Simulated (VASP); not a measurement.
# Si in VASP: single point with PBE+D3(BJ)

Aim: the single point of Si with PBE+D3(BJ).

Everything below comes from runs of VASP 6.6.1. Logs are shortened: lines on timing, memory, paths and dates and some standing lists are left out, and cuts for length are marked.

### Step 1. The cell of the first run

The cell holds a slab with vacuum, 4 atoms: a = 3.848 Å, b = 3.848 Å, c = 18.442 Å, α = 90.00°, β = 90.00°, γ = 120.00°.

### Step 2. Single point, PBE+D3(BJ)

File INCAR:

```
PREC = Accurate ; ENCUT = 400
EDIFF = 1E-6 ; ISMEAR = 0
SIGMA = 0.1 ; LREAL = F
LASPH = T ; NELM = 120
ALGO = Normal ; ISIF = 2
LWAVE = F ; LCHARG = F
LDIPOL = T ; IDIPOL = 3
DIPOL = 0.5 0.5 0.364 ; GGA = PE
IVDW = 12 ; NBANDS = 16
GGA_COMPAT = F ; NELMDL = -8
```

File KPOINTS:

```
Automatic mesh
0
Gamma
  9 9 1
```

File POSCAR:

```
Si
1.0
    3.8475254748      0.0000000000      0.0000000000
   -1.9237627374      3.3320548028      0.0000000000
    0.0000000000      0.0000000000     18.4415958287
Si
4
Direct
    0.3333333333      0.6666666667      0.2695427207
    0.6666666667      0.3333333333      0.2440135898
    1.1111111111     -0.1111111111      0.4848601993
    0.7777777778      0.2222222222      0.4593310684
```

Potentials or basis: VASP PAW PBE potentials, release 64 (Si).

On the command line:

```console
$ cat potpaw_PBE.64/Si/POTCAR > POTCAR
$ mpirun -np 1 vasp_std > vasp.out
```

OUTCAR:

```text
PREC = Accurate
   ENCUT = 400
   EDIFF = 1E-6
   ISMEAR = 0
   LREAL = F
   LASPH = T
   NELM = 120
   ISIF = 2
   GGA = PE
   IVDW = 12
   NELMDL = -8
 IVDW          = 12

 ion  position               nearest neighbor table
   1  0.333  0.667  0.270-   2 2.27   2 2.27   2 2.27
   2  0.667  0.333  0.244-   1 2.27   1 2.27   1 2.27
   3  0.111  0.889  0.485-   4 2.27   4 2.27   4 2.27
   4  0.778  0.222  0.459-   3 2.27   3 2.27   3 2.27

  LATTYP: Found a hexagonal cell.
 ALAT       =     3.8475254748
 C/A-ratio  =     4.7931055816

  Lattice vectors:

 A1 = (   3.8475254748,   0.0000000000,   0.0000000000)
 A2 = (  -1.9237627374,   3.3320548028,   0.0000000000)
 A3 = (   0.0000000000,   0.0000000000,  18.4415958287)

Analysis of symmetry for initial positions (statically):
=====================================================================
 Subroutine PRICEL returns:
 Original cell was already a primitive cell.

 Routine SETGRP: Setting up the symmetry group for a
 hexagonal supercell.

 Subroutine GETGRP returns: Found  2 space group operations
 (whereof  2 operations were pure point group operations)
 out of a pool of 24 trial point group operations.

The static configuration has the point symmetry C_1h.

Analysis of symmetry for dynamics (positions and initial velocities):
=====================================================================
 Subroutine PRICEL returns:
 Original cell was already a primitive cell.

 Routine SETGRP: Setting up the symmetry group for a
 hexagonal supercell.

 Subroutine GETGRP returns: Found  2 space group operations
 (whereof  2 operations were pure point group operations)
 out of a pool of 24 trial point group operations.

The dynamic configuration has the point symmetry C_1h.

 Subroutine INISYM returns: Found  2 space group operations
 (whereof  2 operations are pure point group operations),
 and found     1 'primitive' translations

----------------------------------------------------------------------------------------

                                     Primitive cell

  volume of cell :     236.4243

  direct lattice vectors                    reciprocal lattice vectors
     3.847525475  0.000000000  0.000000000     0.259907311  0.150057556  0.000000000
    -1.923762737  3.332054803  0.000000000     0.000000000  0.300115112  0.000000000
     0.000000000  0.000000000 18.441595829     0.000000000  0.000000000  0.054225242

  length of vectors
     3.847525475  3.847525475 18.441595829     0.300115112  0.300115112  0.054225242

  position of ions in fractional coordinates (direct lattice)
     0.333333333  0.666666667  0.269542721
     0.666666667  0.333333333  0.244013590
     0.111111111  0.888888889  0.484860199
     0.777777778  0.222222222  0.459331068

  ion indices of the primitive-cell ions
   primitive index   ion index
                 1           1
                 2           2
                 3           3
                 4           4

----------------------------------------------------------------------------------------

 KPOINTS: Automatic mesh

Automatic generation of k-mesh.
 Grid dimensions read from file:
 generate k-points for:    9    9    1

 Generating k-lattice:

  Cartesian coordinates                     Fractional coordinates (reciprocal lattice)
     0.028878590  0.016673062  0.000000000     0.111111111  0.000000000  0.000000000
     0.000000000  0.033346124  0.000000000     0.000000000  0.111111111  0.000000000
     0.000000000  0.000000000  0.054225242     0.000000000  0.000000000  1.000000000

  Length of vectors
     0.033346124  0.033346124  0.054225242

  Shift w.r.t. Gamma in fractional coordinates (k-lattice)
     0.000000000  0.000000000  0.000000000

 Subroutine IBZKPT returns following result:
 ===========================================

 Found     25 irreducible k-points:

 Following reciprocal coordinates:
            Coordinates               Weight
  0.000000  0.000000  0.000000      1.000000
  0.111111  0.000000  0.000000      4.000000
 -0.111111  0.111111  0.000000      2.000000
  0.222222  0.000000  0.000000      4.000000
 -0.222222  0.222222  0.000000      2.000000
  0.333333  0.000000  0.000000      4.000000
[... 16 lines left out ...]
 -0.222222 -0.444444  0.000000      4.000000
  0.444444  0.333333  0.000000      4.000000
   k-points           NKPTS =     25   k-points in BZ     NKDIM =     25   number of bands    NBANDS=     16
   number of dos      NEDOS =    301   number of ions     NIONS =      4
   total plane-waves  NPLWV =  94080
   dimension x,y,z NGX =    28 NGY =   28 NGZ =  120
   dimension x,y,z NGXF=    56 NGYF=   56 NGZF=  240
   ions per type =               4
   NGX,Y,Z   is equivalent  to a cutoff of  12.10, 12.10, 10.82 a.u.
   NGXF,Y,Z  is equivalent  to a cutoff of  24.20, 24.20, 21.64 a.u.
 SYSTEM =  unknown system
   PREC   = accura    normal or accurate (medium, high low for compatibility)
   ISTART =      0    job   : 0-new  1-cont  2-samecut
   ICHARG =      2    charge: 1-file 2-atom 10-const
   ISPIN  =      1    spin polarized calculation?
   LNONCOLLINEAR =      F non collinear calculations
   LSORBIT =      F    spin-orbit coupling
   LASPH  =      T    aspherical Exc in radial PAW
   ENCUT  =  400.0 eV  29.40 Ry    5.42 a.u.   6.27  6.27 30.07*2*pi/ulx,y,z
   NELM   =    120;   NELMIN=  2; NELMDL= -8     # of ELM steps
   EDIFF  = 0.1E-05   stopping-criterion for ELM
   LREAL  =      F    real-space projection
   EDIFFG = 0.1E-04   stopping-criterion for IOM
   NSW    =      0    number of steps for IOM
   IBRION =     -1    ionic relax: 0-MD 1-quasi-New 2-CG
   NFREE  =      0    steps in history (QN), initial steepest desc. (CG)
   ISIF   =      2    stress and relaxation
   ISYM   =      2    0-nonsym 1-usesym 2-fastsym
   POTIM  = 0.5000    time-step for ionic-motion
   TEBEG  =    0.0;   TEEND  =   0.0 temperature during run
   PSTRESS=    0.0 pullay stress
   NELECT =      16.0000    total number of electrons
   NUPDOWN=      -1.0000    fix difference up-down
   EMIN   =  10.00;   EMAX   =-10.00  energy-range for DOS
   EFERMI =   0.00;   METHOD = LEGACY
   ISMEAR =     0;   SIGMA  =   0.10  broadening in eV -4-tet -1-fermi 0-gaus
   EFERMI_NEDOS =   21; number of points for ismear=-14 and -15
   IALGO  =     38    algorithm
   IMIX   =      4    mixing-type and parameters
     AMIX     =   0.40;   BMIX     =  1.00
     AMIX_MAG =   1.60;   BMIX_MAG =  1.00
  volume/ion in A,a.u.               =      59.11       398.87
  Fermi-wavevector in a.u.,A,eV,Ry     =   0.667141  1.260713  6.055637  0.445077
  Thomas-Fermi vector in A             =   1.741657
   LORBIT       =      0    0 simple, 1 ext, 2 COOP (PROOUT), +10 PAW based schemes
   GGA     = PE    functional components
   LHFCALC =     F    Hartree Fock is set to
   AEXX    =    0.0000 exact exchange contribution
   IVDW    =    12    specifies the selected vdW correction
   LEPSILON=     F    determine dielectric tensor
   LRPA    =     F    only Hartree local field effects (RPA)
 non-spin polarized calculation
 Gauss-broadening in eV      SIGMA  =   0.10
  energy-cutoff  :      400.00
  volume of cell :      236.42
 maximum number of plane-waves:      4311
 NGX is ok and might be reduce to    28

 dipolmoment           0.000000      0.000000     -0.000005 electrons x Angstroem

 number of electron      15.9999999 magnetization

 dipolmoment           0.000000      0.000000      0.007521 electrons x Angstroem

 Free energy of the ion-electron system (eV)
  ---------------------------------------------------
  ext. energy  EPLUGINS =         0.00000000
  ---------------------------------------------------
  free energy    TOTEN  =       -19.19582430 eV

  energy without entropy =      -19.19548115  energy(sigma->0) =      -19.19565273

 E-fermi :  -1.0452     XC(G=0):  -4.1549

 val. band max:       -1.2127015305   @ k =   0.4444   0.3333   0.0000
 cond. band min:      -0.8982531084   @ k =   0.3333   0.3333   0.0000
 fundamental gap:      0.3144484221
 Fermi energy:        -1.0452266024

 k-point     1 :       0.0000    0.0000    0.0000
  band No.  band energies     occupation
      1     -12.2558      2.00000
      2     -12.0190      2.00000
      3      -4.8954      2.00000
      4      -3.5220      2.00000
      5      -2.2860      2.00000
      6      -2.2554      2.00000
[... 8 lines left out ...]
     15       2.1114      0.00000
     16       2.7275      0.00000

 k-point     2 :       0.1111    0.0000    0.0000
  band No.  band energies     occupation
      1     -12.1096      2.00000
      2     -11.8741      2.00000
      3      -4.7731      2.00000
      4      -3.5892      2.00000
      5      -3.1584      2.00000
      6      -3.0745      2.00000
[... 8 lines left out ...]
     15       2.5887      0.00000
     16       2.7890      0.00000

 k-point     3 :      -0.1111    0.1111    0.0000
  band No.  band energies     occupation
      1     -12.1100      2.00000
      2     -11.8739      2.00000
      3      -4.7805      2.00000
      4      -3.5474      2.00000
      5      -3.2281      2.00000
      6      -3.0339      2.00000
[... 8 lines left out ...]
     15       2.6363      0.00000
     16       2.8169      0.00000
[... 362 lines left out ...]
 k-point    23 :      -0.2222   -0.4444    0.0000
  band No.  band energies     occupation
      1      -9.7313      2.00000
      2      -9.5624      2.00000
      3      -8.1383      2.00000
      4      -8.0496      2.00000
      5      -5.1428      2.00000
      6      -5.0361      2.00000
[... 8 lines left out ...]
     15       4.7716      0.00000
     16       5.0360      0.00000

 k-point    24 :       0.4444    0.3333    0.0000
  band No.  band energies     occupation
      1      -9.7540      2.00000
      2      -9.5375      2.00000
      3      -8.1461      2.00000
      4      -8.0439      2.00000
      5      -5.1348      2.00000
      6      -5.0424      2.00000
[... 8 lines left out ...]
     15       4.8080      0.00000
     16       5.1325      0.00000

 [... further k-points ...]

------------------------ aborting loop because EDIFF is reached ----------------------------------------

 vacuum level on the upper side and lower side of the slab       (xc-potential included)        -0.090        -0.190

 Edisp (eV)   -1.04637

 E8    (eV) :    -0.4476

  FORCE on cell =-STRESS in cart. coord.  units (eV):
  Direction    XX          YY          ZZ          XY          YZ          ZX
  --------------------------------------------------------------------------------------
  -------------------------------------------------------------------------------------
  Total      -0.21697    -0.12798    -0.88312     0.07706     0.02025    -0.03508
  in kB      -1.47032    -0.86729    -5.98463     0.52224     0.13725    -0.23773
  external pressure =       -2.77 kB  Pullay stress =        0.00 kB

 VOLUME and BASIS-vectors are now :
 -----------------------------------------------------------------------------
  energy-cutoff  :      400.00
  volume of cell :      236.42
      direct lattice vectors                 reciprocal lattice vectors
     3.847525475  0.000000000  0.000000000     0.259907311  0.150057556  0.000000000
    -1.923762737  3.332054803  0.000000000     0.000000000  0.300115112  0.000000000
     0.000000000  0.000000000 18.441595829     0.000000000  0.000000000  0.054225242

 POSITION                                       TOTAL-FORCE (eV/Angst)
 -----------------------------------------------------------------------------------
     -0.00000      2.22137      4.97080         0.004343     -0.002508      0.200241
      1.92376      1.11068      4.50000         0.004795     -0.002768      0.041238
     -1.28251      2.96183      8.94160        -0.001819      0.001050      0.006959
      2.56502      0.74046      8.47080        -0.007320      0.004226     -0.248438
 -----------------------------------------------------------------------------------
    total drift:                               -0.000032      0.000019     -0.000023

  FREE ENERGIE OF THE ION-ELECTRON SYSTEM (eV)
  ---------------------------------------------------
  free  energy   TOTEN  =       -20.2421903785 eV

  energy  without entropy=      -20.2418472325  energy(sigma->0) =      -20.24201881

 vacuum level on the upper side and lower side of the slab         3.579         3.479
```

Wall time 65 s (1 thread of Intel Xeon (Emerald Rapids), shared host); peak memory 0.3 GiB.

What came out:

| Property | Result |
| --- | --- |
| Free energy | -20.2422 eV |
| Largest force | 0.249 eV/Å |
| Band gap on the k mesh | 0.31 eV (least direct gap 0.36 eV) |
| Dispersion energy per atom | -0.262 eV |

Forces on the atoms (eV/Å):
```
Si   0.004 -0.003  0.200
Si   0.005 -0.003  0.041
Si  -0.002  0.001  0.007
Si  -0.007  0.004 -0.248
```
